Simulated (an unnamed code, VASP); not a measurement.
## Two plane-wave programs on Pd

```
CELL_PARAMETERS angstrom
0.00000 1.94500 1.94500
1.94500 0.00000 1.94500
1.94500 1.94500 0.00000
ATOMIC_POSITIONS crystal
Pd 0.00000 0.00000 0.00000
```

Alike in both runs: task relaxation of cell and atoms; functional LDA; k mesh 24 × 24 × 24; no spin polarisation.

```csv
,VASP,unnamed code
version,VASP 6.6.1,unnamed code
potentials or method,"VASP PAW LDA potentials, release 64 (Pd)","plane-wave PAW, scalar-relativistic"
plane-wave cutoff (eV),600,420
occupations,"methfessel-paxton of order 1, width 0.1 eV","cold, width 0.1 eV"
valence electrons in the cell,10,18
```

```tsv
	VASP	unnamed code	unnamed code less VASP
relaxed volume (Å³/atom)	14.16	14.14	-0.018
relaxed cell length with the largest relative difference (Å)	2.716	2.714	-0.0012
```

LDA's correlation is that of Perdew and Zunger in VASP and of Perdew and Wang (1992) in the unnamed code. VASP's potentials hold 10 valence electrons a cell and the unnamed code's 18, so a difference there can come from the potentials and not from the codes.

Time and hardware:

- unnamed code: 4.1 s of wall time on 4 threads of an Arm Neoverse V2, started by `dft run input.yaml --threads 4 --pin off --max-ram 10240MiB --backend cpu --events-out ev --progress --plain --runs-dir out`.

Each time is that of a single run on a host shared with other jobs, which can slow it. The unnamed code's time covers its whole relaxation, of 5 steps. The unnamed code was a development build. These times show the scale of the cost.
